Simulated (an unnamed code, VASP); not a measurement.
## RhN in VASP and in the unnamed code

Contents of INCAR:

```
SYSTEM = RhN
PREC = Accurate
ENCUT = 600
EDIFF = 1E-6
ISMEAR = -1
SIGMA = 0.05
LREAL = .FALSE.
LASPH = .TRUE.
NELM = 120
ALGO = Normal
ISIF = 2
LWAVE = .FALSE.
LCHARG = .FALSE.
GGA = PE
NBANDS = 17
GGA_COMPAT = .FALSE.
```

The input KPOINTS:

```
regular mesh
0
G
  10 10 9
  0 0 0
```

File POSCAR:

```
RhN
1.0
    2.9628278700      0.0000000000      0.0000000000
   -1.4814139400      2.5658842000      0.0000000000
    0.0000000000      0.0000000000      2.8915732100
Rh N
1 1
Direct
    0.0000000000      0.0000000000      0.0000000000
    0.6666666667      0.3333333333      0.5000000000
```

The input input.yaml:

```yaml
crystal:
  lattice:
    - [2.96282787, 0.0, 0.0]
    - [-1.48141394, 2.5658842, 0.0]
    - [0.0, 0.0, 2.89157321]
  atoms:
    - { symbol: Rh, position: [0.0, 0.0, 0.0] }
    - { symbol: "N", position: [0.6666666667, 0.3333333333, 0.5] }
kpoints:
  mp_grid: { grid: [10, 10, 9] }
scf:
  occupations: { method: fermi_dirac, width: 0.05 }
hamiltonian:
  xc: pbe
  pseudopotentials: { kind: all_electron, lapw: { basis_error: 0.001 } }
output:
  forces: true
  stress: true
  eigenvalues: true
  populations: true
```

Alike in both runs: task single point; functional PBE; k mesh 10 × 10 × 9; occupations fermi-dirac, width 0.05 eV; no spin polarisation.

```csv
,VASP,unnamed code
version,VASP 6.6.1,unnamed code
potentials or method,"VASP PAW PBE potentials, release 64 (Rh_pv, N), cutoff 600 eV","all-electron LAPW, scalar-relativistic"
```

The unnamed code gave:

```
gap on the k mesh at the Fermi level (eV)                     : none
pressure (GPa)                                                : -10.6
traceless stress, the component that is largest in VASP (GPa) : -3.04
```

What did VASP give for the same quantities?

gap on the k mesh at the Fermi level (eV): none; pressure (GPa): -10.7; traceless stress, the component that is largest in VASP (GPa): -3.01.

A gap of «none» marks a metal or a gap that the smearing closes. The unnamed code ran all-electron here, and VASP with PAW potentials.

Cost of the runs:

- unnamed code: 25 s of wall time on 1 thread of an Intel Xeon Platinum 8259CL (Skylake/Cascade Lake), started by `dft run input.yaml --threads 1 --pin off --max-ram 3072MiB --backend cpu --events-out ev --progress --plain --runs-dir out`.

Each time is that of a single run on a host shared with other jobs, which can slow it. A time includes anything else that the run computed. The unnamed code was a development build.
